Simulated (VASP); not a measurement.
# AlN (Imm2) in VASP: single point with HSE06

Aim: the single point of AlN with HSE06.

Everything below comes from runs of VASP 6.6.1. Logs are shortened: lines on timing, memory, paths and dates and some standing lists are left out, and cuts for length are marked.

## 1. The cell of the first run

It takes space group Imm2 (No. 44, orthorhombic). The conventional cell has a = 3.091 Å, b = 3.165 Å, c = 4.476 Å, α = 90.00°, β = 90.00°, γ = 90.00°. Within 2.5 Å of Al (site symmetry mm2) lie 4 N at 1.92 to 1.93 Å. Within 2.5 Å of N (site symmetry mm2) lie 4 Al at 1.92 to 1.93 Å.

## 2. Single point, HSE06

File POSCAR:

```
AlN
1.0
    3.1648866309      0.0000000000      0.0000000000
    0.0000000000      4.4758255968      0.0000000000
    0.0000000000      0.0000000000      3.0912713701
Al N
2 2
Direct
    0.0000000000     -0.0013718303      0.0000000000
    0.5000000000      0.4986281697      0.5000000000
    0.0000000000      0.2513718303      0.5000000000
    0.5000000000      0.7513718303      0.0000000000
```

File INCAR.step1:

```
SYSTEM = AlN
ALGO = Normal
EDIFF = 1E-5
ENCUT = 520
GGA = PE
GGA_COMPAT = .FALSE.
ISIF = 2
ISMEAR = 0
LASPH = .TRUE.
LCHARG = .FALSE.
LREAL = .FALSE.
LWAVE = .TRUE.
NBANDS = 16
NELM = 120
PREC = Accurate
SIGMA = 0.01
```

File INCAR.step2:

```
SYSTEM = AlN
ALGO = Normal
EDIFF = 1E-6
ENCUT = 520
GGA = PE
GGA_COMPAT = .FALSE.
HFSCREEN = 0.2079
ISIF = 2
ISMEAR = 0
ISTART = 1
LASPH = .TRUE.
LCHARG = .FALSE.
LHFCALC = .TRUE.
LREAL = .FALSE.
LWAVE = .FALSE.
NBANDS = 16
NELM = 120
PREC = Accurate
PRECFOCK = Normal
SIGMA = 0.01
```

File KPOINTS:

```
k-points
0
G
  6 4 6
  0 0 0
```

Potentials or basis: VASP PAW PBE potentials, release 64 (Al, N).

Command:

```console
> cat potpaw_PBE.64/Al/POTCAR potpaw_PBE.64/N/POTCAR > POTCAR
> cp INCAR.step1 INCAR
> mpirun -np 1 vasp_std > vasp.out
> cp INCAR.step2 INCAR
> mpirun -np 1 vasp_std > vasp.out
```

OUTCAR:

```text
SYSTEM = AlN
   EDIFF = 1E-6
   ENCUT = 520
   GGA = PE
   HFSCREEN = 0.2079
   ISIF = 2
   ISMEAR = 0
   ISTART = 1
   LASPH = .TRUE.
   LHFCALC = .TRUE.
   LREAL = .FALSE.
   NELM = 120
   PREC = Accurate
   PRECFOCK = Normal

 ion  position               nearest neighbor table
   1  0.000  0.999  0.000-   3 1.92   3 1.92   4 1.93   4 1.93   2 3.15   2 3.15   2 3.15   2 3.15
                             2 3.15   2 3.15   2 3.15   2 3.15
   2  0.500  0.499  0.500-   4 1.92   4 1.92   3 1.93   3 1.93   1 3.15   1 3.15   1 3.15   1 3.15
                             1 3.15   1 3.15   1 3.15   1 3.15
   3  0.000  0.251  0.500-   1 1.92   1 1.92   2 1.93   2 1.93
   4  0.500  0.751  0.000-   2 1.92   2 1.92   1 1.93   1 1.93

  LATTYP: Found a simple orthorhombic cell.
 ALAT       =     3.0912713701
 B/A-ratio  =     1.0238139108
 C/A-ratio  =     1.4478915181

  Lattice vectors:

 A1 = (   0.0000000000,   0.0000000000,   3.0912713701)
 A2 = (   3.1648866309,   0.0000000000,   0.0000000000)
 A3 = (   0.0000000000,   4.4758255968,   0.0000000000)

Analysis of symmetry for initial positions (statically):
=====================================================================
 Subroutine PRICEL returns following result:

  LATTYP: Found a body centered orthorhombic cell.
 ALAT       =     3.0912713701
 B/A-ratio  =     1.0238139108
 C/A-ratio  =     1.4478915181

  Lattice vectors:

 A1 = (  -1.5824433154,  -2.2379127984,  -1.5456356850)
 A2 = (   1.5824433154,  -2.2379127984,   1.5456356850)
 A3 = (  -1.5824433154,   2.2379127984,   1.5456356850)

   2 primitive cells build up your supercell.

 Routine SETGRP: Setting up the symmetry group for a
 simple orthorhombic supercell.

 Subroutine GETGRP returns: Found  4 space group operations
 (whereof  4 operations were pure point group operations)
 out of a pool of  8 trial point group operations.

The static configuration has the point symmetry C_2v.

Analysis of symmetry for dynamics (positions and initial velocities):
=====================================================================
 Subroutine PRICEL returns following result:

  LATTYP: Found a body centered orthorhombic cell.
 ALAT       =     3.0912713701
 B/A-ratio  =     1.0238139108
 C/A-ratio  =     1.4478915181

  Lattice vectors:

 A1 = (  -1.5824433154,  -2.2379127984,  -1.5456356850)
 A2 = (   1.5824433154,  -2.2379127984,   1.5456356850)
 A3 = (  -1.5824433154,   2.2379127984,   1.5456356850)

   2 primitive cells build up your supercell.

 Routine SETGRP: Setting up the symmetry group for a
 simple orthorhombic supercell.

 Subroutine GETGRP returns: Found  4 space group operations
 (whereof  4 operations were pure point group operations)
 out of a pool of  8 trial point group operations.

The dynamic configuration has the point symmetry C_2v.

 Subroutine INISYM returns: Found  4 space group operations
 (whereof  4 operations are pure point group operations),
 and found     2 'primitive' translations

----------------------------------------------------------------------------------------

                                     Primitive cell

  volume of cell :      21.8947

  direct lattice vectors                    reciprocal lattice vectors
    -1.582443315 -2.237912798 -1.545635685    -0.315967084 -0.223422468  0.000000000
     1.582443315 -2.237912798  1.545635685    -0.000000000 -0.223422468  0.323491496
    -1.582443315  2.237912798  1.545635685    -0.315967084  0.000000000  0.323491496

  length of vectors
     3.146644278  3.146644278  3.146644278     0.386979066  0.393146725  0.452196800

  position of ions in fractional coordinates (direct lattice)
     0.001371830  0.001371830  0.000000000
     0.748628170  0.248628170  0.500000000

  ion indices of the primitive-cell ions
   primitive index   ion index
                 1           1
                 2           4

----------------------------------------------------------------------------------------

 KPOINTS: k-points

Automatic generation of k-mesh.
 Grid dimensions read from file:
 generate k-points for:    6    4    6

 Generating k-lattice:

  Cartesian coordinates                     Fractional coordinates (reciprocal lattice)
     0.052661181  0.000000000  0.000000000     0.166666667  0.000000000  0.000000000
     0.000000000  0.055855617  0.000000000     0.000000000  0.250000000  0.000000000
     0.000000000  0.000000000  0.053915249     0.000000000  0.000000000  0.166666667

  Length of vectors
     0.052661181  0.055855617  0.053915249

  Shift w.r.t. Gamma in fractional coordinates (k-lattice)
     0.000000000  0.000000000  0.000000000

 Subroutine IBZKPT returns following result:
 ===========================================

 Found     48 irreducible k-points:

 Following reciprocal coordinates:
            Coordinates               Weight
  0.000000  0.000000  0.000000      1.000000
  0.166667  0.000000  0.000000      2.000000
  0.333333  0.000000  0.000000      2.000000
  0.500000  0.000000  0.000000      1.000000
  0.000000  0.250000  0.000000      2.000000
  0.166667  0.250000  0.000000      4.000000
[... 16 lines left out ...]
  0.333333  0.500000  0.166667      4.000000
  0.500000  0.500000  0.166667      2.000000
 [... further k-points ...]
   k-points           NKPTS =     48   k-points in BZ     NKDIM =    144   number of bands    NBANDS=     16
   number of dos      NEDOS =    301   number of ions     NIONS =      4
   total plane-waves  NPLWV =  20736
   dimension x,y,z NGX =    24 NGY =   36 NGZ =   24
   dimension x,y,z NGXF=    48 NGYF=   72 NGZF=   48
   ions per type =               2   2
   NGX,Y,Z   is equivalent  to a cutoff of  12.61, 13.37, 12.91 a.u.
   NGXF,Y,Z  is equivalent  to a cutoff of  25.21, 26.74, 25.81 a.u.
 SYSTEM =  AlN
   PREC   = accura    normal or accurate (medium, high low for compatibility)
   ISTART =      1    job   : 0-new  1-cont  2-samecut
   ICHARG =      0    charge: 1-file 2-atom 10-const
   ISPIN  =      1    spin polarized calculation?
   LNONCOLLINEAR =      F non collinear calculations
   LSORBIT =      F    spin-orbit coupling
   LASPH  =      T    aspherical Exc in radial PAW
   ENCUT  =  520.0 eV  38.22 Ry    6.18 a.u.   5.88  8.32  5.75*2*pi/ulx,y,z
   NELM   =    120;   NELMIN=  2; NELMDL=  0     # of ELM steps
   EDIFF  = 0.1E-05   stopping-criterion for ELM
   LREAL  =      F    real-space projection
   EDIFFG = 0.1E-04   stopping-criterion for IOM
   NSW    =      0    number of steps for IOM
   IBRION =     -1    ionic relax: 0-MD 1-quasi-New 2-CG
   NFREE  =      0    steps in history (QN), initial steepest desc. (CG)
   ISIF   =      2    stress and relaxation
   ISYM   =      3    0-nonsym 1-usesym 2-fastsym
   POTIM  = 0.5000    time-step for ionic-motion
   TEBEG  =    0.0;   TEEND  =   0.0 temperature during run
   PSTRESS=    0.0 pullay stress
   NELECT =      16.0000    total number of electrons
   NUPDOWN=      -1.0000    fix difference up-down
   EMIN   =  10.00;   EMAX   =-10.00  energy-range for DOS
   EFERMI =   0.00;   METHOD = LEGACY
   ISMEAR =     0;   SIGMA  =   0.01  broadening in eV -4-tet -1-fermi 0-gaus
   EFERMI_NEDOS =   21; number of points for ismear=-14 and -15
   IALGO  =     38    algorithm
   IMIX   =      1    mixing-type and parameters
     AMIX     =   0.40;   BMIX     =  1.00
     AMIX_MAG =   1.60;   BMIX_MAG =  1.00
  volume/ion in A,a.u.               =      10.95        73.88
  Fermi-wavevector in a.u.,A,eV,Ry     =   1.170376  2.211690 18.636983  1.369780
  Thomas-Fermi vector in A             =   2.306835
   LORBIT       =      0    0 simple, 1 ext, 2 COOP (PROOUT), +10 PAW based schemes
   GGA     = PE    functional components
   LHFCALC =     T    Hartree Fock is set to
   PRECFOCK=normal    Normal, Fast or Accurate (Low or Medium for compatibility)
   ENCUT4O =  -1.0   cutoff for four orbital integrals eV
   NKREDX  =     1    reduce k-point grid by
   NKREDY  =     1    reduce k-point grid by
   NKREDZ  =     1    reduce k-point grid by
   AEXX    =    0.2500 exact exchange contribution
   HFSCREEN=    0.2079 screening length (either q_TF or 0.3 A-1)
   HFSCREENC=   0.2079 screening length for correlation (either q_TF or 0.3 A-1)
   ENCUTFOCK=  -1.0 apply spherical cutoff to Coloumb kernel
   IVDW    =     0    specifies the selected vdW correction
   LEPSILON=     F    determine dielectric tensor
   LRPA    =     F    only Hartree local field effects (RPA)
 non-spin polarized calculation
 Gauss-broadening in eV      SIGMA  =   0.01
  energy-cutoff  :      520.00
  volume of cell :       43.79
 maximum number of plane-waves:      1204
 NGX is ok and might be reduce to    24

 number of electron      15.9999998 magnetization

 Free energy of the ion-electron system (eV)
  ---------------------------------------------------
  ext. energy  EPLUGINS =         0.00000000
  ---------------------------------------------------
  free energy    TOTEN  =       -34.70394574 eV

  energy without entropy =      -34.70394574  energy(sigma->0) =      -34.70394574

 E-fermi :   4.8585     XC(G=0):  -8.8475

 val. band max:        4.7173594413   @ k =   0.0000   0.0000   0.0000
 cond. band min:       9.0901779632   @ k =   0.5000   0.0000   0.5000
 fundamental gap:      4.3728185219
 Fermi energy:         4.8584853966

 k-point     1 :       0.0000    0.0000    0.0000
  band No.  band energies     occupation
      1     -11.5779      2.00000
      2      -8.9477      2.00000
      3      -0.6486      2.00000
      4       2.6163      2.00000
      5       2.9419      2.00000
      6       4.5374      2.00000
[... 8 lines left out ...]
     15      19.8585      0.00000
     16      21.7532      0.00000

 k-point     2 :       0.1667    0.0000    0.0000
  band No.  band energies     occupation
      1     -11.3125      2.00000
      2      -8.9410      2.00000
      3      -0.3400      2.00000
      4       1.5478      2.00000
      5       3.1284      2.00000
      6       3.2430      2.00000
[... 8 lines left out ...]
     15      19.3874      0.00000
     16      21.1360      0.00000
[... 387 lines left out ...]
      5       2.7688      2.00000
      6       2.7688      2.00000
[... 8 lines left out ...]
     15      18.0049      0.00000
     16      18.0049      0.00000

 k-point    24 :       0.5000    0.5000    0.1667
  band No.  band energies     occupation
      1      -9.4240      2.00000
      2      -9.4240      2.00000
      3      -1.2168      2.00000
      4      -1.2168      2.00000
      5       3.1795      2.00000
      6       3.1795      2.00000
[... 8 lines left out ...]
     15      18.1586      0.00000
     16      18.1586      0.00000

 [... further k-points ...]

------------------------ aborting loop because EDIFF is reached ----------------------------------------

  FORCE on cell =-STRESS in cart. coord.  units (eV):
  Direction    XX          YY          ZZ          XY          YZ          ZX
  --------------------------------------------------------------------------------------
  -------------------------------------------------------------------------------------
  Total       -3.7517242     -3.1031851     -1.3987565      0.0000000      0.0000000      0.0000000
  in kB     -137.2691823   -113.5402431    -51.1781117      0.0000000      0.0000000      0.0000000
  external PRESSURE =    -100.6625124 kB  Pullay stress =       0.0000000 kB

 VOLUME and BASIS-vectors are now :
 -----------------------------------------------------------------------------
  energy-cutoff  :      520.00
  volume of cell :       43.79
      direct lattice vectors                 reciprocal lattice vectors
     3.164886631  0.000000000  0.000000000     0.315967084  0.000000000  0.000000000
     0.000000000  4.475825597  0.000000000     0.000000000  0.223422468  0.000000000
     0.000000000  0.000000000  3.091271370     0.000000000  0.000000000  0.323491496

 POSITION                                       TOTAL-FORCE (eV/Angst)
 -----------------------------------------------------------------------------------
      0.00000      4.46969      0.00000         0.000000      0.017433     -0.000000
      1.58244      2.23177      1.54564        -0.000000      0.017433     -0.000000
      0.00000      1.12510      1.54564        -0.000000     -0.017433      0.000000
      1.58244      3.36301      0.00000        -0.000000     -0.017433      0.000000
 -----------------------------------------------------------------------------------
    total drift:                                0.000000      0.000369     -0.000001

  FREE ENERGIE OF THE ION-ELECTRON SYSTEM (eV)
  ---------------------------------------------------
  free  energy   TOTEN  =       -34.7039457371 eV

  energy  without entropy=      -34.7039457371  energy(sigma->0) =      -34.70394574
```

It took 2 h on 1 thread of Intel Xeon 8259CL, shared host; peak memory 0.29 GiB.

Results:

- Free energy: -34.7039 eV
- Pressure: -10.1 GPa
- Largest force: 0.017 eV/Å
- Band gap on the k mesh: 4.37 eV

Forces in eV/Å, atoms in the order of the input:
```
Al   0.000  0.017  0.000
Al   0.000  0.017  0.000
N    0.000 -0.017  0.000
N    0.000 -0.017  0.000
```

Stress tensor (GPa, compression positive):
```
-13.73   0.00   0.00
  0.00 -11.35   0.00
  0.00   0.00  -5.12
```

Caveat: the stress differs along the axes, from -14 to -5 GPa; the PAW data sets were made with another functional, which shifts forces and pressure a little. A k mesh can miss the band edges.
